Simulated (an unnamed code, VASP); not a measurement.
**RbCl in VASP and in the unnamed code**

Contents of INCAR:

```
SYSTEM = RbCl
PREC     = Accurate       ! precision mode
ENCUT    = 500            ! plane-wave cutoff, eV
EDIFF    = 1E-6           ! SCF threshold, eV
ISMEAR   = -1             ! smearing method
SIGMA    = 0.02           ! smearing width, eV
LREAL    = .False.        ! projectors in reciprocal space
LASPH    = .True.         ! aspherical terms in the spheres
NELM     = 120            ! most SCF steps
ALGO     = Normal         ! electronic algorithm
ISIF     = 2              ! what is computed and relaxed
LWAVE    = .False.        ! write WAVECAR
LCHARG   = .True.         ! write CHGCAR
GGA      = PE             ! functional
LELF     = .True.         ! ELF
LVHAR    = .True.       
NBANDS   = 15             ! bands
GGA_COMPAT= .False.
```

File KPOINTS:

```
Automatic mesh
0
Gamma
  7 7 7
  0 0 0
```

File POSCAR:

```
RbCl
1.0
    0.0000000000      3.3010590783      3.3010590783
    3.3010590783      0.0000000000      3.3010590783
    3.3010590783      3.3010590783      0.0000000000
Rb Cl
1 1
Direct
    0.0000000000      0.0000000000      0.0000000000
    0.5000000000      0.5000000000      0.5000000000
```

Input for the unnamed code:

```yaml
crystal:
  lattice:
    - [0.0, 3.3010590783, 3.3010590783]
    - [3.3010590783, 0.0, 3.3010590783]
    - [3.3010590783, 3.3010590783, 0.0]
  atoms:
    - { symbol: Rb, position: [0.0, 0.0, 0.0] }
    - { symbol: Cl, position: [0.5, 0.5, 0.5] }
kpoints:
  mp_grid: { grid: [7, 7, 7] }
scf:
  occupations: { method: fermi_dirac, width: 0.02 }
  algorithm: direct_min
hamiltonian:
  xc: pbe
  pseudopotentials: { kind: all_electron, lapw: { basis_error: 0.001 } }
output:
  forces: true
  stress: true
  eigenvalues: true
```

Alike in both runs: task single point; functional PBE; k mesh 7 × 7 × 7; occupations fermi-dirac, width 0.02 eV; no spin polarisation.

```csv
,VASP,unnamed code
version,VASP 6.6.1,unnamed code
potentials or method,"VASP PAW PBE potentials, release 64 (Rb_sv, Cl), cutoff 500 eV","all-electron LAPW, scalar-relativistic"
```

|  | VASP | unnamed code | unnamed code less VASP |
| --- | --- | --- | --- |
| gap on the k mesh at the Fermi level (eV) | 4.97 | 4.97 | +0.003 |
| pressure (GPa) | 0.7 | 0.7 | 0.00 |

The unnamed code ran all-electron here, and VASP with PAW potentials.

How long it took:

|  | VASP | unnamed code |
| --- | --- | --- |
| wall time | not given | 12 s |
| run on | 1 core | 1 thread |
| processor | Intel Xeon 8259CL | Intel Xeon Platinum 8259CL (Skylake/Cascade Lake) |
| launch command | `mpirun -np 1 vasp_std > vasp.out` | `dft run input.yaml --threads 1 --pin off --max-ram 2048MiB --backend cpu --events-out ev --progress --plain --runs-dir out` |

Each run was timed once on a host shared with other jobs, which can slow it. A run may also have computed things that aren't shown. The unnamed code was a development build. These times show the scale of the cost.
